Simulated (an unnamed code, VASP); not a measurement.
# SiC: VASP beside the unnamed code

The input POSCAR:

```
SiC
1.0
    3.1620000000      0.0000000000      0.0000000000
   -1.5810000000      2.7383723268      0.0000000000
    0.0000000000      0.0000000000     28.0000000000
C Si
1 1
Direct
    0.3333333333      0.6666666667      0.5153035714
    0.6666666667      0.3333333333      0.4846964286
```

Contents of INCAR.step1:

```
SYSTEM = SiC
PREC = Accurate
ENCUT = 580
ISMEAR = 0
SIGMA = 0.02
LREAL = .False.
LASPH = .True.
NELM = 120
LDIPOL = .True.
IDIPOL = 3
DIPOL = 0.5 0.5 0.500
NBANDS = 11
GGA = PE
ALGO = Normal
EDIFF = 1E-5
LWAVE = .True.
LCHARG = .False.
GGA_COMPAT = .False.
NELMDL = -8
```

File INCAR.step2:

```
SYSTEM = SiC
PREC = Accurate
ENCUT = 580
EDIFF = 1E-6
ISMEAR = 0
SIGMA = 0.02
LREAL = .False.
LASPH = .True.
NELM = 120
ALGO = Normal
ISIF = 2
LWAVE = .False.
LCHARG = .True.
LDIPOL = .True.
IDIPOL = 3
DIPOL = 0.5 0.5 0.500
METAGGA = R2SCAN
LMIXTAU = .True.
LELF = .True.
LVHAR = .True.
LVACPOTAV = .True.
NBANDS = 11
ISTART = 1
GGA_COMPAT = .False.
```

Contents of KPOINTS:

```
Automatic mesh
0
Gamma
  9 9 1
  0 0 0
```

Input for the unnamed code:

```yaml
crystal:
  lattice:
    - [3.162, 0.0, 0.0]
    - [-1.581, 2.7383723268, 0.0]
    - [0.0, 0.0, 28.0]
  atoms:
    - { symbol: C, position: [0.3333333333, 0.6666666667, 0.5153035714] }
    - { symbol: Si, position: [0.6666666667, 0.3333333333, 0.4846964286] }
  periodic: [true, true, false]
basis:
  ecutwfc: 500
kpoints:
  mp_grid: { grid: [9, 9, 1] }
hamiltonian:
  xc: r2scan
scf:
  occupations: { method: gaussian, width: 0.02 }
output:
  forces: true
  stress: true
  eigenvalues: true
```

Alike in both runs: task single point; functional r2SCAN; k mesh 9 × 9 × 1; occupations gaussian, width 0.02 eV; no spin polarisation.

|  | VASP | unnamed code |
| --- | --- | --- |
| version | VASP 6.6.1 | unnamed code |
| potentials or method | VASP PAW PBE potentials, release 64 (C, Si), cutoff 580 eV | scalar-relativistic, plane waves, PAW |
| valence electrons in the cell | 8 | 8 |

VASP gave:

| Quantity | Value |
| --- | --- |
| gap on the k mesh at the Fermi level (eV) | 0.09 |
| least direct gap on the mesh (eV) | 0.61 |
| rms of the force components (eV/Å) | 3.522 |

Q: What did the unnamed code give for the same quantities?

A: gap on the k mesh at the Fermi level (eV): 0.11; least direct gap on the mesh (eV): 0.61; rms of the force components (eV/Å): 3.522.

VASP's potentials were made for PBE, not for r2SCAN. Atom by atom the forces differ by 0.000 eV/Å (rms over components).

Cost of the runs:

|  | VASP | unnamed code |
| --- | --- | --- |
| wall time | not given | 13 s |
| run on | 1 core | 1 thread |
| processor | Intel Xeon 6975P-C (Granite Rapids) | Arm Neoverse V1 |
| launch command | `mpirun -np 1 vasp_std > vasp.out` | `dft run input.yaml --threads 1 --pin off --max-ram 3072MiB --backend cpu --events-out ev --progress --plain --runs-dir out` |

Each time is that of a single run on a shared host, so it is rough. A run may also have computed things that aren't shown. The unnamed code was a development build. These times show the scale of the cost.
